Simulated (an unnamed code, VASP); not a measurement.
## One calculation of TaH5, two programs

```
Ta H
1.0
     3.99254    0.00000    0.00000
    -1.99627    3.45764    0.00000
     0.00000    0.00000    3.96923
Ta H
1 5
Direct
  0.00000 0.00000 0.50000
  0.67000 0.00000 0.00000
  0.33000 0.33000 0.00000
  0.00000 0.67000 0.00000
  0.66667 0.33333 0.50000
  0.33333 0.66667 0.50000
```

Change from the starting cell: species swapped into the MgSn5 type (P-62m, No. 189).

Alike in both runs: task relaxation of cell and atoms; functional PBE; k mesh 6 × 6 × 4; occupations gaussian, width 0.1 eV; no spin polarisation.

```csv
,VASP,unnamed code
version,VASP 6.6.1,unnamed code
potentials or method,"VASP PAW PBE potentials, release 64 (Ta_pv, H), cutoff 600 eV","scalar-relativistic, plane waves, PAW"
valence electrons in the cell,16,18
```

```tsv
	VASP	unnamed code	unnamed code less VASP
gap on the k mesh at the Fermi level, each at its own relaxed structure (eV)	none	none	-
relaxed volume (Å³/atom)	5.76	5.72	-0.039
relaxed cell length with the largest relative difference (Å)	3.590	3.579	-0.0102
```

A gap of «none» marks a metal or a gap that the smearing closes. VASP's potentials hold 16 valence electrons a cell and the unnamed code's 18, so a difference there can come from the potentials and not from the codes.

The k mesh is coarse, so the values compare programs but aren't converged. Spin-orbit coupling is off throughout. Noted on VASP's run: the volume moved by over 15 %.

Cost of the runs:

|  | VASP | unnamed code |
| --- | --- | --- |
| wall time | not given | 13 s |
| run on | 1 core | 1 thread |
| processor | AMD EPYC 7R13 (Zen 3) | Arm Neoverse V2 |
| launch command | `mpirun -np 1 vasp_std > vasp.out` | `dft run input.yaml --threads 1 --pin off --max-ram 2560MiB --backend cpu --events-out ev --progress --plain --runs-dir out` |

Each run was timed once on a shared host, so it is rough. The unnamed code's time covers its whole relaxation, of 9 steps. The unnamed code was a development build.
